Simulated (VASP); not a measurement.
# AlFe (Pm-3m) in VASP: further runs, part 2 of 2

VASP 6.6.1. Earlier steps stand in the parts before.

## 4. Single point, PBEsol, collinear spin, ferromagnetic start

This run uses another cell than the first one, of 10.53 Å³/atom.

Input file INCAR:

```
SYSTEM = AlFe
PREC     = Accurate       ! precision mode
ENCUT    = 520            ! plane-wave cutoff, eV
EDIFF    = 1E-6           ! SCF threshold, eV
ISMEAR   = -1             ! smearing method
SIGMA    = 0.05           ! smearing width, eV
LREAL    = .False.        ! projectors in reciprocal space
LASPH    = .True.         ! aspherical terms in the spheres
NELM     = 150            ! most SCF steps
ALGO     = Normal         ! electronic algorithm
ISIF     = 2              ! what is computed and relaxed
LWAVE    = .False.        ! write WAVECAR
LCHARG   = .True.         ! write CHGCAR
ISPIN    = 2              ! spin polarisation
MAGMOM   = 3 0            ! initial moments
LORBIT   = 11             ! projections on sites
LMAXMIX  = 4              ! l up to which the mixer works
GGA      = PS             ! functional
LELF     = .True.         ! ELF
LVHAR    = .True.       
NBANDS   = 16             ! bands
```

Input file KPOINTS:

```
regular mesh
0
Gamma
  9 9 9
  0 0 0
```

Input file POSCAR:

```
AlFe
1.0
    2.7616199656      0.0000000000      0.0000000000
    0.0000000000      2.7616199656      0.0000000000
    0.0000000000      0.0000000000      2.7616199656
Fe Al
1 1
Direct
    0.5000000000      0.5000000000      0.5000000000
    0.0000000000      0.0000000000      0.0000000000
```

Potentials or basis: VASP PAW PBE potentials, release 64 (Fe, Al).

Run with:

```sh
$ cat potpaw_PBE.64/Fe/POTCAR potpaw_PBE.64/Al/POTCAR > POTCAR
$ mpirun -np 1 vasp_std > vasp.out
```

OUTCAR:

```text
SYSTEM = AlFe
   PREC = Accurate
   ENCUT = 520
   EDIFF = 1E-6
   ISMEAR = -1
   LREAL = .False.
   LASPH = .True.
   NELM = 150
   ISIF = 2
   ISPIN = 2
   LORBIT = 11
   GGA = PS

 ion  position               nearest neighbor table
   1  0.500  0.500  0.500-   2 2.39   2 2.39   2 2.39   2 2.39   2 2.39   2 2.39   2 2.39   2 2.39

   2  0.000  0.000  0.000-   1 2.39   1 2.39   1 2.39   1 2.39   1 2.39   1 2.39   1 2.39   1 2.39

  LATTYP: Found a simple cubic cell.
 ALAT       =     2.7616199656

  Lattice vectors:

 A1 = (   2.7616199656,   0.0000000000,   0.0000000000)
[... 1127 lines left out ...]

 VOLUME and BASIS-vectors are now :
 -----------------------------------------------------------------------------
  energy-cutoff  :      520.00
  volume of cell :       21.06
      direct lattice vectors                 reciprocal lattice vectors
     2.761619966  0.000000000  0.000000000     0.362106304  0.000000000  0.000000000
     0.000000000  2.761619966  0.000000000     0.000000000  0.362106304  0.000000000
     0.000000000  0.000000000  2.761619966     0.000000000  0.000000000  0.362106304

 POSITION                                       TOTAL-FORCE (eV/Angst)
 -----------------------------------------------------------------------------------
      1.38081      1.38081      1.38081         0.000000      0.000000      0.000000
      0.00000      0.00000      0.00000         0.000000      0.000000      0.000000
 -----------------------------------------------------------------------------------
    total drift:                                0.000000     -0.000000     -0.000000

  FREE ENERGIE OF THE ION-ELECTRON SYSTEM (eV)
  ---------------------------------------------------
  free  energy   TOTEN  =       -13.6272731112 eV

  energy  without entropy=      -13.6122718446  energy(sigma->0) =      -13.61977248

 total charge

# of ion       s       p       d       tot
------------------------------------------
    1        0.486   0.601   6.619   7.706
    2        0.418   0.494   0.000   0.913
--------------------------------------------------
tot          0.904   1.096   6.619   8.619

 magnetization (x)

# of ion       s       p       d       tot
------------------------------------------
    1       -0.001  -0.001   0.491   0.489
    2       -0.005  -0.011   0.000  -0.015
--------------------------------------------------
tot         -0.006  -0.012   0.491   0.473
```

OSZICAR:

```text
N       E                     dE             d eps       ncg     rms          rms(c)
DAV:   1     0.316429313172E+02    0.31643E+02   -0.45051E+03  2264   0.728E+02
DAV:   2    -0.135701238019E+02   -0.45213E+02   -0.40124E+02  2712   0.147E+02
DAV:   3    -0.151363252052E+02   -0.15662E+01   -0.15525E+01  2744   0.287E+01
DAV:   4    -0.151562791339E+02   -0.19954E-01   -0.19949E-01  2800   0.292E+00
DAV:   5    -0.151568924785E+02   -0.61334E-03   -0.61334E-03  2880   0.566E-01    0.182E+01
DAV:   6    -0.164888634469E+02   -0.13320E+01   -0.40699E+01  2632   0.737E+01    0.150E+01
DAV:   7    -0.137010942026E+02    0.27878E+01   -0.21973E+01  2736   0.465E+01    0.280E+00
DAV:   8    -0.136455872719E+02    0.55507E-01   -0.16975E-01  2936   0.369E+00    0.146E+00
DAV:   9    -0.136296331291E+02    0.15954E-01   -0.22045E-02  3192   0.136E+00    0.705E-01
DAV:  10    -0.136274995835E+02    0.21335E-02   -0.11131E-03  2928   0.225E-01    0.266E-01
DAV:  11    -0.136272768273E+02    0.22276E-03   -0.14325E-04  2976   0.116E-01    0.130E-01
DAV:  12    -0.136272708966E+02    0.59307E-05   -0.45589E-05  2824   0.546E-02    0.262E-02
DAV:  13    -0.136272741828E+02   -0.32862E-05   -0.13718E-05  2752   0.315E-02    0.114E-02
DAV:  14    -0.136272731275E+02    0.10553E-05   -0.21095E-07  1544   0.441E-03    0.294E-03
DAV:  15    -0.136272731112E+02    0.16293E-07   -0.57392E-08  1392   0.248E-03
   1 F= -.13627273E+02 E0= -.13619772E+02  d E =-.150013E-01  mag=     0.4606
```

It took 10 s on 1 thread of Intel Xeon 6975P-C (Granite Rapids), shared host; peak memory 0.16 GiB.

Results:

- Free energy: -13.6273 eV
- Pressure: 20.3 GPa
- Net moment: 0.46 μB per cell
- Site moments: Fe +0.49; Al -0.01 μB
- Valence electrons inside the program's atomic spheres: Fe 7.71; Al 0.91

Levels at points of the mesh, in eV from the Fermi level:
Spin up:
```
           k point  band 2  band 3  band 4  band 5  band 6  band 7  band 8  band 9  band 10  band 11
(0.00, 0.00, 0.00)   -2.81   -2.81   -0.10   -0.10   -0.10    7.21    7.21    7.21    10.09    10.09
```
Spin down:
```csv
k point,band 3,band 4,band 5,band 6,band 7,band 8
"(0.00, 0.00, 0.00)",-2.59,0.46,0.46,0.46,7.24,7.24
```

Caveat: the cell stands under pressure; the PAW data sets were made with another functional, which shifts forces and pressure a little.

## 5. Summary

```tsv
task	level	cell	k mesh	cutoff (eV)	grid for exact exchange (PRECFOCK)	share of exact exchange	gap on the mesh (eV)	pressure (GPa)	moment (μB)
relaxation of cell and atoms	B3LYP	relaxed from a = 2.910 Å, 2 atoms	5 × 5 × 5	600	Normal	0.2	none	0.1	0.87
single point	PBEsol	a = 2.729 Å, 2 atoms	9 × 9 × 9	520	-	-	none	30.5	0.38
single point	PBEsol	a = 2.762 Å, 2 atoms	9 × 9 × 9	520	-	-	none	20.3	0.46
```

Alike in all rows: potentials or basis VASP PAW PBE potentials, release 64 (Fe, Al); spin collinear, ferromagnetic start; smearing fermi-dirac 0.05 eV.

Caveats: some runs use coarse meshes; the PAW data sets were made with another functional, which shifts forces and pressure a little; the cell stands under pressure (at least some runs).

Total energies depend on the potentials used, so only differences within one code and one set of settings carry meaning.
